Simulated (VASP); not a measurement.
Input of a VASP 6.6.1 run:

INCAR

```
SYSTEM = Se
ALGO = Normal ; EDIFF = 1E-7
ENCUT = 520 ; GGA = PS
ISIF = 2 ; ISMEAR = 0
IVDW = 12 ; LASPH = .TRUE.
LCHARG = .TRUE. ; LELF = .TRUE.
LREAL = .FALSE. ; LVHAR = .TRUE.
LWAVE = .FALSE. ; NBANDS = 16
NELM = 100 ; PREC = Accurate
SIGMA = 0.03
```

The input KPOINTS:

```
k-points
0
G
  12 12 8
  0 0 0
```

The input POSCAR:

```
Se
1.0
    3.7644221474      0.0000000000      0.0000000000
   -1.8822110737      3.2600852102      0.0000000000
    0.0000000000      0.0000000000      5.1836092969
Se
3
Direct
    0.2610773134      0.0000000000      0.3333333333
    0.0000000000      0.2610773134      0.6666666667
    0.7389226866      0.7389226866      0.0000000000
```

Potentials or basis: VASP PAW PBE potentials, release 64 (Se).

Run with:

```bash
$ cat potpaw_PBE.64/Se/POTCAR > POTCAR
$ mpirun -np 1 vasp_std > vasp.out
```

(1) Estimate the largest force.

(2) Estimate the dispersion energy per atom.

(3) What does it give for the band gap on the k mesh?

(4) Estimate the pressure.

Answers

(1) 0.324 eV/Å.

(2) -0.355 eV.

(3) zero (filled and empty bands touch).

(4) 3.9 GPa.

Caveat: the cell stands under pressure; the PAW data sets were made with another functional, which shifts forces and pressure a little.

Cost: the PBEsol+D3(BJ) single point behind this (3 atoms in its input) needed 53 s of wall time on one MPI rank of AMD EPYC 9R45 (Zen 5). The host was shared, so the time is rough.
